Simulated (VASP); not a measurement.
**TaTe: single point with PBE**

Crystal: TaTe.

```
Ta Te
1.0
     3.54311    0.00000    0.00000
     0.00000    3.54311    0.00000
     0.00000    0.00000    3.54311
Ta Te
1 1
Cartesian
  0.0000 0.0000 0.0000
  1.7716 1.7716 1.7716
```

```json
{"Program": "VASP 6.6.1", "Task": "single point", "Functional": "PBE", "Potentials or basis": "VASP PAW PBE potentials, release 64 (Ta_pv, Te)", "Cutoff": "500 eV", "k mesh": "7 × 7 × 7", "Occupations": "fermi-dirac, width 0.05 eV", "Spin": "no spin polarisation", "Dipole correction": "no", "Further INCAR settings": "ALGO = Normal; EDIFF = 1e-06; NBANDS = 16"}
```

- Pressure: -12.1 GPa
- Band gap on the k mesh: zero (an odd number of electrons rules out a gap without spin polarisation)

Levels at points of the mesh, in eV from the Fermi level:
```
           k point  band 5  band 6  band 7  band 8  band 9  band 10  band 11  band 12
(0.00, 0.00, 0.00)   -2.47   -2.47   -1.58   -1.58   -1.58     0.96     1.13     1.13
```

Wall time 17 s on 1 thread of Intel Xeon 8481C, with other jobs on the host, peak memory 0.16 GiB.

Caveat: the cell stands under tension; spin-orbit coupling is left out, which moves the levels of the heavy elements; an odd number of electrons without spin polarisation forces a metal; a magnetic or distorted state may lie lower.
